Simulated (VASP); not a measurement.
# Zr2BeMo3 (P4mm) in VASP: further runs, part 2 of 2

VASP 6.6.1. The steps go on from the part before.

## (3) Single point, PBE

This run uses another cell than the first one, of 17.47 Å³/atom.

The input, INCAR:

```
  PREC = Accurate
  ENCUT = 600
  EDIFF = 1E-6
  ISMEAR = 0
  SIGMA = 0.2
  LREAL = F
  LASPH = T
  NELM = 120
  ALGO = Normal
  ISIF = 2
  LWAVE = F
  LCHARG = F
  GGA = PE
  NBANDS = 43
  GGA_COMPAT = F
```

The input, KPOINTS:

```
Automatic mesh
0
Gamma
  5 5 2
```

The input, POSCAR:

```
Zr2BeMo3
1.0
    3.7019830524      0.0000000000      0.0000000000
    0.0000000000      3.7019830524      0.0000000000
    0.0000000000      0.0000000000      7.6504562904
Zr Be Mo
2 1 3
Direct
    0.5000000000      0.5000000000      0.3659219312
    0.0000000000      0.0000000000      0.6617947129
    0.5000000000      0.5000000000      0.7528415679
    0.5000000000      0.0000000000      0.9817651133
    0.0000000000      0.5000000000      0.9817651133
    0.0000000000      0.0000000000      0.2559115914
```

Potentials or basis: VASP PAW PBE potentials, release 64 (Zr_sv, Be, Mo_sv).

Command:

```
$ cat potpaw_PBE.64/Zr_sv/POTCAR potpaw_PBE.64/Be/POTCAR potpaw_PBE.64/Mo_sv/POTCAR > POTCAR
$ mpirun -np 1 vasp_std > vasp.out
```

OUTCAR:

```text
PREC = Accurate
   ENCUT = 600
   EDIFF = 1E-6
   ISMEAR = 0
   LREAL = F
   LASPH = T
   NELM = 120
   ISIF = 2
   GGA = PE

 ion  position               nearest neighbor table
   1  0.500  0.500  0.366-   6 2.75   6 2.75   6 2.75   6 2.75   3 2.96   2 3.46   2 3.46   2 3.46
                             2 3.46   5 3.47   4 3.47   4 3.47   5 3.47
   2  0.000  0.000  0.662-   3 2.71   3 2.71   3 2.71   3 2.71   5 3.07   5 3.07   4 3.07   4 3.07
                             6 3.11   1 3.46   1 3.46   1 3.46   1 3.46
   3  0.500  0.500  0.753-   4 2.55   5 2.55   4 2.55   5 2.55   2 2.71   2 2.71   2 2.71   2 2.71
                             1 2.96
   4  0.500  0.000  0.982-   3 2.55   3 2.55   5 2.62   5 2.62   5 2.62   5 2.62   6 2.80   6 2.80
                             2 3.07   2 3.07   1 3.47   1 3.47
   5  0.000  0.500  0.982-   3 2.55   3 2.55   4 2.62   4 2.62   4 2.62   4 2.62   6 2.80   6 2.80
                             2 3.07   2 3.07   1 3.47   1 3.47
   6  0.000  0.000  0.256-   1 2.75   1 2.75   1 2.75   1 2.75   5 2.80   5 2.80   4 2.80   4 2.80
                             2 3.11

  LATTYP: Found a simple tetragonal cell.
 ALAT       =     3.7019830524
 C/A-ratio  =     2.0665832831

  Lattice vectors:

 A1 = (   3.7019830524,   0.0000000000,   0.0000000000)
 A2 = (   0.0000000000,   3.7019830524,   0.0000000000)
 A3 = (   0.0000000000,   0.0000000000,   7.6504562904)

Analysis of symmetry for initial positions (statically):
=====================================================================
 Subroutine PRICEL returns:
 Original cell was already a primitive cell.

 Routine SETGRP: Setting up the symmetry group for a
 simple tetragonal supercell.

 Subroutine GETGRP returns: Found  8 space group operations
 (whereof  8 operations were pure point group operations)
 out of a pool of 16 trial point group operations.

The static configuration has the point symmetry C_4v.

Analysis of symmetry for dynamics (positions and initial velocities):
=====================================================================
 Subroutine PRICEL returns:
 Original cell was already a primitive cell.

 Routine SETGRP: Setting up the symmetry group for a
 simple tetragonal supercell.

 Subroutine GETGRP returns: Found  8 space group operations
 (whereof  8 operations were pure point group operations)
 out of a pool of 16 trial point group operations.

The dynamic configuration has the point symmetry C_4v.

 Subroutine INISYM returns: Found  8 space group operations
 (whereof  8 operations are pure point group operations),
 and found     1 'primitive' translations

----------------------------------------------------------------------------------------

                                     Primitive cell

  volume of cell :     104.8470

  direct lattice vectors                    reciprocal lattice vectors
     3.701983052  0.000000000  0.000000000     0.270125494  0.000000000  0.000000000
     0.000000000  3.701983052  0.000000000     0.000000000  0.270125494  0.000000000
     0.000000000  0.000000000  7.650456290     0.000000000  0.000000000  0.130711158

  length of vectors
     3.701983052  3.701983052  7.650456290     0.270125494  0.270125494  0.130711158

  position of ions in fractional coordinates (direct lattice)
     0.500000000  0.500000000  0.365921931
     0.000000000  0.000000000  0.661794713
     0.500000000  0.500000000  0.752841568
[... 49 lines left out ...]
  0.400000  0.000000  0.500000      4.000000
  0.200000  0.200000  0.500000      4.000000
  0.400000  0.200000  0.500000      8.000000
  0.400000  0.400000  0.500000      4.000000
   k-points           NKPTS =     12   k-points in BZ     NKDIM =     12   number of bands    NBANDS=     43
   number of dos      NEDOS =    301   number of ions     NIONS =      6
   total plane-waves  NPLWV =  57600
   dimension x,y,z NGX =    30 NGY =   30 NGZ =   64
   dimension x,y,z NGXF=    60 NGYF=   60 NGZF=  128
   ions per type =               2   1   3
   NGX,Y,Z   is equivalent  to a cutoff of  13.47, 13.47, 13.91 a.u.
   NGXF,Y,Z  is equivalent  to a cutoff of  26.94, 26.94, 27.81 a.u.
 SYSTEM =  unknown system
   PREC   = accura    normal or accurate (medium, high low for compatibility)
   ISTART =      0    job   : 0-new  1-cont  2-samecut
   ICHARG =      2    charge: 1-file 2-atom 10-const
   ISPIN  =      1    spin polarized calculation?
   LNONCOLLINEAR =      F non collinear calculations
   LSORBIT =      F    spin-orbit coupling
   LASPH  =      T    aspherical Exc in radial PAW
   ENCUT  =  600.0 eV  44.10 Ry    6.64 a.u.   7.39  7.39 15.28*2*pi/ulx,y,z
   NELM   =    120;   NELMIN=  2; NELMDL= -5     # of ELM steps
   EDIFF  = 0.1E-05   stopping-criterion for ELM
   LREAL  =      F    real-space projection
   EDIFFG = 0.1E-04   stopping-criterion for IOM
   NSW    =      0    number of steps for IOM
   IBRION =     -1    ionic relax: 0-MD 1-quasi-New 2-CG
   NFREE  =      0    steps in history (QN), initial steepest desc. (CG)
   ISIF   =      2    stress and relaxation
   ISYM   =      2    0-nonsym 1-usesym 2-fastsym
   POTIM  = 0.5000    time-step for ionic-motion
   TEBEG  =    0.0;   TEEND  =   0.0 temperature during run
   PSTRESS=    0.0 pullay stress
   NELECT =      68.0000    total number of electrons
   NUPDOWN=      -1.0000    fix difference up-down
   EMIN   =  10.00;   EMAX   =-10.00  energy-range for DOS
   EFERMI =   0.00;   METHOD = LEGACY
   ISMEAR =     0;   SIGMA  =   0.20  broadening in eV -4-tet -1-fermi 0-gaus
   EFERMI_NEDOS =   21; number of points for ismear=-14 and -15
   IALGO  =     38    algorithm
   IMIX   =      4    mixing-type and parameters
     AMIX     =   0.40;   BMIX     =  1.00
     AMIX_MAG =   1.60;   BMIX_MAG =  1.00
  volume/ion in A,a.u.               =      17.47       117.92
  Fermi-wavevector in a.u.,A,eV,Ry     =   1.417074  2.677881 27.321826  2.008098
  Thomas-Fermi vector in A             =   2.538342
   LORBIT       =      0    0 simple, 1 ext, 2 COOP (PROOUT), +10 PAW based schemes
   GGA     = PE    functional components
   LHFCALC =     F    Hartree Fock is set to
   AEXX    =    0.0000 exact exchange contribution
   IVDW    =     0    specifies the selected vdW correction
   LEPSILON=     F    determine dielectric tensor
   LRPA    =     F    only Hartree local field effects (RPA)
 non-spin polarized calculation
 Gauss-broadening in eV      SIGMA  =   0.20
  energy-cutoff  :      600.00
  volume of cell :      104.85
 maximum number of plane-waves:      3519
 NGX is ok and might be reduce to    30

 number of electron      67.9999997 magnetization

 Free energy of the ion-electron system (eV)
  ---------------------------------------------------
  ext. energy  EPLUGINS =         0.00000000
  ---------------------------------------------------
  free energy    TOTEN  =       -52.90264660 eV

  energy without entropy =      -52.80717653  energy(sigma->0) =      -52.85491156

 E-fermi :   9.5574     XC(G=0): -11.9097

 val. band max:        9.5485028434   @ k =   0.4000   0.4000   0.5000
 cond. band min:       9.6070012024   @ k =   0.4000   0.4000   0.5000
 fundamental gap:      0.0584983590
 Fermi energy:         9.5573568180

 k-point     1 :       0.0000    0.0000    0.0000
  band No.  band energies     occupation
      1     -51.1863      2.00000
      2     -50.8192      2.00000
      3     -50.7187      2.00000
      4     -38.9407      2.00000
      5     -38.7545      2.00000
      6     -25.7533      2.00000
[... 541 lines left out ...]
     42      12.1507      0.00000
     43      12.4547      0.00000

------------------------ aborting loop because EDIFF is reached ----------------------------------------

  FORCE on cell =-STRESS in cart. coord.  units (eV):
  Direction    XX          YY          ZZ          XY          YZ          ZX
  --------------------------------------------------------------------------------------
  -------------------------------------------------------------------------------------
  Total        0.1295833      0.1295833     -0.0502228      0.0000000      0.0000000      0.0000000
  in kB        1.9801746      1.9801746     -0.7674590      0.0000000      0.0000000      0.0000000
  external PRESSURE =       1.0642967 kB  Pullay stress =       0.0000000 kB

 VOLUME and BASIS-vectors are now :
 -----------------------------------------------------------------------------
  energy-cutoff  :      600.00
  volume of cell :      104.85
      direct lattice vectors                 reciprocal lattice vectors
     3.701983052  0.000000000  0.000000000     0.270125494  0.000000000  0.000000000
     0.000000000  3.701983052  0.000000000     0.000000000  0.270125494  0.000000000
     0.000000000  0.000000000  7.650456290     0.000000000  0.000000000  0.130711158

 POSITION                                       TOTAL-FORCE (eV/Angst)
 -----------------------------------------------------------------------------------
      1.85099      1.85099      2.79947        -0.000000     -0.000000      0.003137
      0.00000      0.00000      5.06303         0.000000      0.000000     -0.021848
      1.85099      1.85099      5.75958        -0.000000     -0.000000     -0.019994
      1.85099      0.00000      7.51095        -0.000000      0.000000      0.025581
      0.00000      1.85099      7.51095        -0.000000     -0.000000      0.025581
      0.00000      0.00000      1.95784        -0.000000      0.000000     -0.012456
 -----------------------------------------------------------------------------------
    total drift:                                0.000000     -0.000000      0.001357

  FREE ENERGIE OF THE ION-ELECTRON SYSTEM (eV)
  ---------------------------------------------------
  free  energy   TOTEN  =       -52.9026465954 eV

  energy  without entropy=      -52.8071765276  energy(sigma->0) =      -52.85491156
```

stdout:

```text
POSCAR found type information on POSCAR ZrBeMo
 POSCAR found :  3 types and       6 ions
 scaLAPACK will be used
 LDA part: xc-table for (Slater+PW92), standard interpolation
 POSCAR, INCAR and KPOINTS ok, starting setup
 FFT: planning ... GRIDC
 FFT: planning ... GRID_SOFT
 FFT: planning ... GRID
 WAVECAR not read
 entering main loop
```

Wall time 87 s (1 thread of Intel Xeon (Emerald Rapids), shared host); peak memory 0.26 GiB.

What came out:

| Item | Value |
| --- | --- |
| Free energy | -52.9026 eV |
| Pressure | 0.1 GPa |
| Largest force | 0.026 eV/Å |
| Band gap on the k mesh | zero (bands 34 and 35 overlap by 0.48 eV) |

Forces on the atoms (eV/Å):
```
Zr   0.000  0.000  0.003
Zr   0.000  0.000 -0.022
Be   0.000  0.000 -0.020
Mo   0.000  0.000  0.026
Mo   0.000  0.000  0.026
Mo   0.000  0.000 -0.012
```

Caveat: the k points lie up to 0.41 Å⁻¹ apart.

The gap in the log of VASP goes by the Fermi energy; the results here count the filled bands.